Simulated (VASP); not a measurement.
Here is a VASP 6.6.1 calculation.

INCAR

```
ALGO = Normal
EDIFF = 1E-7
ENCUT = 520
GGA = PS
ISIF = 2
ISMEAR = -1
LASPH = True
LCHARG = False
LREAL = Auto
LWAVE = False
NBANDS = 80
NELM = 100
PREC = Accurate
SIGMA = 0.05
```

File KPOINTS:

```
k-points
0
Gamma
  2 1 2
```

File POSCAR:

```
AgPdO2
1.0
    6.1292000000      0.0000000000      0.0000000000
    0.0000000000      6.8282290000      0.0000000000
    0.0000000000      0.0000000000      5.5316030000
Ag Pd O
4 4 8
Direct
    0.2147099132      0.2415560462      0.5168845270
    0.2633948966      0.7395914812      0.5094906486
    0.7363277426      0.2366060072      0.5194877507
    0.7590876460      0.7741392387      0.5063270086
   -0.0079618874     -0.0180866810      0.0104490507
    0.0171637408      0.5156974085     -0.0346011816
    0.4887913594     -0.0265222505      0.0074661902
    0.5290576258      0.5375478766     -0.0291777989
    0.2441264765     -0.0008933502      0.2511387748
    0.2387424134     -0.0296270087      0.7604847998
    0.2665437577      0.5213943469      0.2065585690
    0.2702310253      0.5055190738      0.7233888621
    0.7259022385     -0.0007176092      0.2536877646
    0.7372740325     -0.0289533348      0.7926093033
    0.7546988188      0.5433326855      0.2327173516
    0.7609475951      0.4871834263      0.7326809245
```

Potentials or basis: VASP PAW PBE potentials, release 64 (Ag, Pd, O).

Launch:

```bash
$ cat potpaw_PBE.64/Ag/POTCAR potpaw_PBE.64/Pd/POTCAR potpaw_PBE.64/O/POTCAR > POTCAR
$ mpirun -np 1 vasp_std > vasp.out
```

(1) Estimate the largest force.

(2) Predict the pressure.

## Answers

(1) 2.447 eV/Å.

(2) -6.2 GPa.

Caveat: the k points lie up to 0.92 Å⁻¹ apart, too coarse for converged energies, forces and pressures; the PAW data sets were made with another functional, which shifts forces and pressure a little.

Run time: the PBEsol single point behind this (16 atoms in its input) took 2.8 min of wall time on one MPI rank of Intel Xeon Platinum 8259CL (Skylake/Cascade Lake). The host was shared with other jobs.
